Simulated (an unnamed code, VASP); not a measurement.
# Sb3Se2 in VASP and in the unnamed code

```
Sb Se
1.0
    -4.13421    0.00000    0.00000
     0.00000    7.16066    0.00000
     2.06710   -1.19344   -9.64952
Sb Se
6 4
Direct
  0.79258 0.59753 0.58517
  0.29258 0.09753 0.58517
  0.70742 0.90247 0.41483
  0.20742 0.40247 0.41483
  0.00000 0.00000 0.00000
  0.50000 0.50000 0.00000
  0.41425 0.80475 0.82850
  0.91425 0.30475 0.82850
  0.08575 0.69525 0.17150
  0.58575 0.19525 0.17150
```

Alike in both runs: task single point; functional PBE; k mesh 6 × 4 × 6; occupations gaussian, width 0.2 eV; no spin polarisation.

```csv
,VASP,unnamed code
version,VASP 6.6.1,unnamed code
potentials or method,"VASP PAW PBE potentials, release 64 (Sb, Se)","scalar-relativistic, plane waves, PAW"
plane-wave cutoff (eV),500,420
valence electrons in the cell,54,154
```

The unnamed code gave:

| Quantity | Value |
| --- | --- |
| gap on the k mesh at the Fermi level (eV) | none |
| pressure (GPa) | 0.0 |
| traceless stress, the component that is largest in VASP (GPa) | 0.23 |
| rms of the force components (eV/Å) | 0.013 |

Question: Estimate VASP's values.

Answer: gap on the k mesh at the Fermi level (eV): none; pressure (GPa): 0.0; traceless stress, the component that is largest in VASP (GPa): 0.23; rms of the force components (eV/Å): 0.027.

Atom by atom the forces differ by 0.017 eV/Å (rms over components). A gap of «none» marks a metal or a gap that the smearing closes. With one functional, cell and mesh, what is left measures potentials, basis and numerics. VASP's potentials hold 54 valence electrons a cell and the unnamed code's 154, so a difference there can come from the potentials and not from the codes.

Neither program's run includes spin-orbit coupling.

How long it took:

|  | VASP | unnamed code |
| --- | --- | --- |
| wall time | not given | 32 s |
| run on | 1 core | 1 thread |
| processor | virtual AMD Turin | Intel Xeon 6975P-C (Granite Rapids) |
| launch command | `mpirun -np 1 vasp_std > vasp.out` | `dft run input.yaml --threads 1 --pin off --max-ram 2560MiB --backend cpu --events-out ev --progress --plain --runs-dir out` |

Each time is that of a single run on a shared host, so it is rough. A time includes anything else that the run computed. The unnamed code was a development build.
